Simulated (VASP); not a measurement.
# Y (Fm-3m) in VASP: a series of runs

Y is run at these levels: PBEsol; tasks: single point.

Everything below comes from runs of VASP 6.6.1. Logs are shortened: lines on timing, memory, paths and dates and some standing lists are left out, and cuts for length are marked.

## 1. The cell of the first run

The structure is cubic, space group Fm-3m (No. 225). The conventional cell has a = 4.721 Å, b = 4.721 Å, c = 4.721 Å, α = 90.00°, β = 90.00°, γ = 90.00°. Y (site symmetry m-3m) has 12 Y at 3.34 Å within 4.4 Å.

This isn't the form of Y at room conditions, which is hcp.

## 2. Single point, PBEsol (strain -0.050 along x and y, -0.050 along z)

Contents of INCAR:

```
PREC = Accurate
ENCUT = 520
EDIFF = 1E-7
ISMEAR = 0
SIGMA = 0.15
LREAL = F
LASPH = T
NELM = 60
ALGO = Normal
ISIF = 2
LWAVE = F
LCHARG = F
GGA = PS
NBANDS = 12
```

Contents of KPOINTS:

```
regular mesh
0
Gamma
  16 16 16
```

Contents of POSCAR:

```
Y
1.0
    0.0000000000      2.3607500000      2.3607500000
    2.3607500000      0.0000000000      2.3607500000
    2.3607500000      2.3607500000      0.0000000000
Y
1
Direct
    0.0000000000      0.0000000000      0.0000000000
```

Potentials or basis: VASP PAW PBE potentials, release 64 (Y_sv).

On the command line:

```console
cat potpaw_PBE.64/Y_sv/POTCAR > POTCAR
mpirun -np 1 vasp_std > vasp.out
```

OUTCAR:

```text
PREC = Accurate
   ENCUT = 520
   EDIFF = 1E-7
   ISMEAR = 0
   LREAL = F
   LASPH = T
   NELM = 60
   ISIF = 2
   GGA = PS

 ion  position               nearest neighbor table
   1  0.000  0.000  0.000-

  LATTYP: Found a face centered cubic cell.
 ALAT       =     4.7215000000

  Lattice vectors:

 A1 = (   0.0000000000,   2.3607500000,   2.3607500000)
 A2 = (   2.3607500000,   0.0000000000,   2.3607500000)
 A3 = (   2.3607500000,   2.3607500000,   0.0000000000)

Analysis of symmetry for initial positions (statically):
=====================================================================
 Subroutine PRICEL returns:
 Original cell was already a primitive cell.

 Routine SETGRP: Setting up the symmetry group for a
 face centered cubic supercell.

 Subroutine GETGRP returns: Found 48 space group operations
 (whereof 48 operations were pure point group operations)
 out of a pool of 48 trial point group operations.

The static configuration has the point symmetry O_h .

Analysis of symmetry for dynamics (positions and initial velocities):
=====================================================================
 Subroutine PRICEL returns:
 Original cell was already a primitive cell.

 Routine SETGRP: Setting up the symmetry group for a
 face centered cubic supercell.

 Subroutine GETGRP returns: Found 48 space group operations
 (whereof 48 operations were pure point group operations)
 out of a pool of 48 trial point group operations.

The dynamic configuration has the point symmetry O_h .

 Subroutine INISYM returns: Found 48 space group operations
 (whereof 48 operations are pure point group operations),
 and found     1 'primitive' translations

----------------------------------------------------------------------------------------

                                     Primitive cell

  volume of cell :      26.3136

  direct lattice vectors                    reciprocal lattice vectors
     0.000000000  2.360750000  2.360750000    -0.211797098  0.211797098  0.211797098
     2.360750000  0.000000000  2.360750000     0.211797098 -0.211797098  0.211797098
     2.360750000  2.360750000  0.000000000     0.211797098  0.211797098 -0.211797098

  length of vectors
     3.338604667  3.338604667  3.338604667     0.366843335  0.366843335  0.366843335

  position of ions in fractional coordinates (direct lattice)
     0.000000000  0.000000000  0.000000000

  ion indices of the primitive-cell ions
   primitive index   ion index
                 1           1

----------------------------------------------------------------------------------------

 KPOINTS: regular mesh

Automatic generation of k-mesh.
 Grid dimensions read from file:
 generate k-points for:   16   16   16

 Generating k-lattice:

  Cartesian coordinates                     Fractional coordinates (reciprocal lattice)
    -0.013237319  0.013237319  0.013237319     0.062500000  0.000000000  0.000000000
     0.013237319 -0.013237319  0.013237319     0.000000000  0.062500000  0.000000000
     0.013237319  0.013237319 -0.013237319     0.000000000  0.000000000  0.062500000

  Length of vectors
     0.022927708  0.022927708  0.022927708

  Shift w.r.t. Gamma in fractional coordinates (k-lattice)
     0.000000000  0.000000000  0.000000000

 Subroutine IBZKPT returns following result:
 ===========================================

 Found    145 irreducible k-points:

 Following reciprocal coordinates:
            Coordinates               Weight
  0.000000  0.000000  0.000000      1.000000
  0.062500  0.000000  0.000000      8.000000
  0.125000  0.000000  0.000000      8.000000
  0.187500  0.000000  0.000000      8.000000
  0.250000  0.000000  0.000000      8.000000
  0.312500  0.000000  0.000000      8.000000
[... 16 lines left out ...]
 -0.125000  0.062500  0.000000     24.000000
 -0.062500  0.062500  0.000000     12.000000
 [... further k-points ...]
   k-points           NKPTS =    145   k-points in BZ     NKDIM =    145   number of bands    NBANDS=     12
   number of dos      NEDOS =    301   number of ions     NIONS =      1
   total plane-waves  NPLWV =  21952
   dimension x,y,z NGX =    28 NGY =   28 NGZ =   28
   dimension x,y,z NGXF=    56 NGYF=   56 NGZF=   56
   ions per type =               1
   NGX,Y,Z   is equivalent  to a cutoff of  13.94, 13.94, 13.94 a.u.
   NGXF,Y,Z  is equivalent  to a cutoff of  27.89, 27.89, 27.89 a.u.
 SYSTEM =  unknown system
   PREC   = accura    normal or accurate (medium, high low for compatibility)
   ISTART =      0    job   : 0-new  1-cont  2-samecut
   ICHARG =      2    charge: 1-file 2-atom 10-const
   ISPIN  =      1    spin polarized calculation?
   LNONCOLLINEAR =      F non collinear calculations
   LSORBIT =      F    spin-orbit coupling
   LASPH  =      T    aspherical Exc in radial PAW
   ENCUT  =  520.0 eV  38.22 Ry    6.18 a.u.   6.21  6.21  6.21*2*pi/ulx,y,z
   NELM   =     60;   NELMIN=  2; NELMDL= -5     # of ELM steps
   EDIFF  = 0.1E-06   stopping-criterion for ELM
   LREAL  =      F    real-space projection
   EDIFFG = 0.1E-05   stopping-criterion for IOM
   NSW    =      0    number of steps for IOM
   IBRION =     -1    ionic relax: 0-MD 1-quasi-New 2-CG
   NFREE  =      0    steps in history (QN), initial steepest desc. (CG)
   ISIF   =      2    stress and relaxation
   ISYM   =      2    0-nonsym 1-usesym 2-fastsym
   POTIM  = 0.5000    time-step for ionic-motion
   TEBEG  =    0.0;   TEEND  =   0.0 temperature during run
   PSTRESS=    0.0 pullay stress
   NELECT =      11.0000    total number of electrons
   NUPDOWN=      -1.0000    fix difference up-down
   EMIN   =  10.00;   EMAX   =-10.00  energy-range for DOS
   EFERMI =   0.00;   METHOD = LEGACY
   ISMEAR =     0;   SIGMA  =   0.15  broadening in eV -4-tet -1-fermi 0-gaus
   EFERMI_NEDOS =   21; number of points for ismear=-14 and -15
   IALGO  =     38    algorithm
   IMIX   =      4    mixing-type and parameters
     AMIX     =   0.40;   BMIX     =  1.00
     AMIX_MAG =   1.60;   BMIX_MAG =  1.00
  volume/ion in A,a.u.               =      26.31       177.57
  Fermi-wavevector in a.u.,A,eV,Ry     =   1.224087  2.313190 20.386830  1.498390
  Thomas-Fermi vector in A             =   2.359175
   LORBIT       =      0    0 simple, 1 ext, 2 COOP (PROOUT), +10 PAW based schemes
   GGA     = PS    functional components
   LHFCALC =     F    Hartree Fock is set to
   AEXX    =    0.0000 exact exchange contribution
   IVDW    =     0    specifies the selected vdW correction
   LEPSILON=     F    determine dielectric tensor
   LRPA    =     F    only Hartree local field effects (RPA)
 non-spin polarized calculation
 Gauss-broadening in eV      SIGMA  =   0.15
  energy-cutoff  :      520.00
  volume of cell :       26.31
 maximum number of plane-waves:       725
 NGX is ok and might be reduce to    28

 number of electron      11.0000001 magnetization

 Free energy of the ion-electron system (eV)
  ---------------------------------------------------
  ext. energy  EPLUGINS =         0.00000000
  ---------------------------------------------------
  free energy    TOTEN  =        -6.70701467 eV

  energy without entropy =       -6.69329200  energy(sigma->0) =       -6.70015334

 E-fermi :   4.0515     XC(G=0): -10.4386

 val. band max:        4.0323031398   @ k =   0.3750   0.1875   0.0000
 cond. band min:       4.0546474652   @ k =   0.3125   0.2500   0.0625
 fundamental gap:      0.0223443254
 Fermi energy:         4.0515058004

 k-point     1 :       0.0000    0.0000    0.0000
  band No.  band energies     occupation
      1     -38.0632      2.00000
      2     -17.5416      2.00000
      3     -17.5416      2.00000
      4     -17.5416      2.00000
      5      -0.9527      2.00000
      6       6.0579      0.00000
      7       6.0579      0.00000
      8       6.0579      0.00000
      9       8.6536      0.00000
     10       8.6536      0.00000
     11      13.6576      0.00000
     12      17.5942      0.00000

 k-point     2 :       0.0625    0.0000    0.0000
  band No.  band energies     occupation
      1     -38.0572      2.00000
      2     -17.5888      2.00000
      3     -17.5471      2.00000
      4     -17.5471      2.00000
      5      -0.8265      2.00000
      6       5.9148      0.00000
      7       6.1174      0.00000
      8       6.1174      0.00000
      9       8.5764      0.00000
     10       8.5764      0.00000
     11      13.9511      0.00000
     12      17.0688      0.00000

 k-point     3 :       0.1250    0.0000    0.0000
  band No.  band energies     occupation
      1     -38.0399      2.00000
      2     -17.7210      2.00000
      3     -17.5628      2.00000
      4     -17.5628      2.00000
      5      -0.4657      2.00000
      6       5.5645      0.00000
      7       6.2651      0.00000
      8       6.2651      0.00000
      9       8.4136      0.00000
     10       8.4136      0.00000
     11      14.6657      0.00000
     12      16.2075      0.00000
[... 286 lines left out ...]
 k-point    23 :      -0.1250    0.0625    0.0000
  band No.  band energies     occupation
      1     -38.0272      2.00000
      2     -17.7985      2.00000
      3     -17.6050      2.00000
      4     -17.5610      2.00000
      5      -0.1984      2.00000
      6       5.3315      0.00000
      7       6.3411      0.00000
      8       6.3881      0.00000
      9       8.0196      0.00000
     10       8.6419      0.00000
     11      15.1322      0.00000
     12      16.0575      0.00000

 k-point    24 :      -0.0625    0.0625    0.0000
  band No.  band energies     occupation
      1     -38.0474      2.00000
      2     -17.6546      2.00000
      3     -17.5731      2.00000
      4     -17.5485      2.00000
      5      -0.6218      2.00000
      6       5.6939      0.00000
      7       6.2067      0.00000
      8       6.2235      0.00000
      9       8.3076      0.00000
     10       8.6276      0.00000
     11      14.4035      0.00000
     12      16.6495      0.00000

 [... further k-points ...]
[... 5 lines left out ...]
  --------------------------------------------------------------------------------------
  -------------------------------------------------------------------------------------
  Total        1.3661196      1.3661196      1.3661196     -0.0000000      0.0000000     -0.0000000
  in kB       83.1800741     83.1800741     83.1800741     -0.0000000      0.0000000     -0.0000000
  external PRESSURE =      83.1800741 kB  Pullay stress =       0.0000000 kB

 VOLUME and BASIS-vectors are now :
 -----------------------------------------------------------------------------
  energy-cutoff  :      520.00
  volume of cell :       26.31
      direct lattice vectors                 reciprocal lattice vectors
     0.000000000  2.360750000  2.360750000    -0.211797098  0.211797098  0.211797098
     2.360750000  0.000000000  2.360750000     0.211797098 -0.211797098  0.211797098
     2.360750000  2.360750000  0.000000000     0.211797098  0.211797098 -0.211797098

 POSITION                                       TOTAL-FORCE (eV/Angst)
 -----------------------------------------------------------------------------------
      0.00000      0.00000      0.00000         0.000000      0.000000      0.000000
 -----------------------------------------------------------------------------------
    total drift:                               -0.000000     -0.000000     -0.000000

  FREE ENERGIE OF THE ION-ELECTRON SYSTEM (eV)
  ---------------------------------------------------
  free  energy   TOTEN  =        -6.7070146717 eV

  energy  without entropy=       -6.6932919995  energy(sigma->0) =       -6.70015334
```

It took 1.9 min on 1 thread of Intel Xeon 8259CL, shared host; peak memory 0.21 GiB.

Results:

```yaml
Free_energy: -6.7070 eV
Pressure: 8.3 GPa
Band_gap_on_the_k_mesh: zero (an odd number of electrons rules out a gap without spin polarisation)
```

Caveat: the cell differs from its parent crystal (strain -0.050 along x and y, -0.050 along z); the cell stands under pressure; the PAW data sets were made with another functional, which shifts forces and pressure a little.

## 3. Single point, PBEsol (strain -0.025 along x and y, -0.025 along z)

Contents of INCAR:

```
SYSTEM = Y
  PREC = Accurate
  ENCUT = 520
  EDIFF = 1E-6
  ISMEAR = 0
  SIGMA = 0.15
  LREAL = .False.
  LASPH = .True.
  NELM = 100
  ALGO = Normal
  ISIF = 2
  LWAVE = .False.
  LCHARG = .False.
  GGA = PS
  NBANDS = 12
```

Contents of KPOINTS:

```
Automatic mesh
0
Gamma
  16 16 16
  0 0 0
```

Contents of POSCAR:

```
Y
1.0
    0.0000000000      2.4228750000      2.4228750000
    2.4228750000      0.0000000000      2.4228750000
    2.4228750000      2.4228750000      0.0000000000
Y
1
Direct
    0.0000000000      0.0000000000      0.0000000000
```

Potentials or basis: VASP PAW PBE potentials, release 64 (Y_sv).

On the command line:

```console
cat potpaw_PBE.64/Y_sv/POTCAR > POTCAR
mpirun -np 1 vasp_std > vasp.out
```

It took 1.7 min on 1 thread of Intel Xeon 8259CL, shared host; peak memory 0.21 GiB.

The run converged. Its results:

| Item | Value |
| --- | --- |
| Free energy | -6.7854 eV |
| Pressure | 3.7 GPa |
| Band gap on the k mesh | zero (an odd number of electrons rules out a gap without spin polarisation) |

Levels at points of the mesh, in eV from the Fermi level:
```csv
k point,band 2,band 3,band 4,band 5,band 6,band 7,band 8,band 9
"(0.00, 0.00, 0.00)",-21.86,-21.86,-21.86,-4.95,1.92,1.92,1.92,4.29
"(0.50, 0.00, 0.00)",-22.75,-21.97,-21.97,-2.16,1.09,1.71,1.71,6.03
"(0.50, 0.50, 0.00)",-22.69,-22.17,-22.17,-2.08,-1.14,2.76,6.05,6.55
```

Caveat: the cell differs from its parent crystal (strain -0.025 along x and y, -0.025 along z); the cell stands under pressure; the PAW data sets were made with another functional, which shifts forces and pressure a little.

## 4. Single point, PBEsol (strain +0.025 along x and y, +0.025 along z)

Contents of INCAR:

```
PREC     = Accurate       # precision mode
ENCUT    = 520            # plane-wave cutoff, eV
EDIFF    = 1E-6           # SCF threshold, eV
ISMEAR   = 0              # smearing method
SIGMA    = 0.15           # smearing width, eV
LREAL    = False          # projectors in reciprocal space
LASPH    = True           # aspherical terms in the spheres
NELM     = 80             # most SCF steps
ALGO     = Fast           # electronic algorithm
ISIF     = 2              # what is computed and relaxed
LWAVE    = False          # write WAVECAR
LCHARG   = True           # write CHGCAR
GGA      = PS             # functional
LELF     = True           # ELF
LVHAR    = True         
NBANDS   = 12             # bands
```

Contents of KPOINTS:

```
regular mesh
0
Gamma
  16 16 16
```

Contents of POSCAR:

```
Y
1.0
    0.0000000000      2.5471250000      2.5471250000
    2.5471250000      0.0000000000      2.5471250000
    2.5471250000      2.5471250000      0.0000000000
Y
1
Direct
    0.0000000000      0.0000000000      0.0000000000
```

On the command line:

```console
cat potpaw_PBE.64/Y_sv/POTCAR > POTCAR
mpirun -np 1 vasp_std > vasp.out
```

Wall time 2.6 min (1 thread of Intel Xeon 8259CL, shared host); peak memory 0.21 GiB.

The run converged. Its results:

```yaml
Free_energy: -6.7900 eV
Pressure: -2.7 GPa
Band_gap_on_the_k_mesh: zero (an odd number of electrons rules out a gap without spin polarisation)
```

Levels at points of the mesh, in eV from the Fermi level:
```
           k point  band 1  band 2  band 3  band 4  band 5  band 6  band 7  band 8  band 9  band 10
(0.00, 0.00, 0.00)  -42.63  -22.36  -22.36  -22.36   -4.75    1.76    1.76    1.76    3.73     3.73
(0.50, 0.00, 0.00)  -42.57  -22.90  -22.43  -22.43   -1.98    0.58    1.59    1.59    5.16     5.16
(0.50, 0.50, 0.00)  -42.55  -22.87  -22.55  -22.55   -1.72   -0.85    2.01    5.17    5.57     5.57
```

Caveat: the cell differs from its parent crystal (strain +0.025 along x and y, +0.025 along z); the PAW data sets were made with another functional, which shifts forces and pressure a little.

## 5. Summary

```tsv
cell	gap on the mesh (eV)	pressure (GPa)
a = 3.339 Å, angles 60.0°, 1 atom	none	8.3
a = 3.426 Å, angles 60.0°, 1 atom	none	3.7
a = 3.602 Å, angles 60.0°, 1 atom	none	-2.7
```

Alike in all rows: task single point; level PBEsol; potentials or basis VASP PAW PBE potentials, release 64 (Y_sv); no spin polarisation; k mesh 16 × 16 × 16; cutoff (eV) 520; smearing gaussian 0.15 eV.

Caveats: the PAW data sets were made with another functional, which shifts forces and pressure a little; the cell stands under pressure (at least some runs).

Absolute energies hang on the potentials; compare differences alone.

The gap in the log of VASP goes by the Fermi energy; the results here count the filled bands.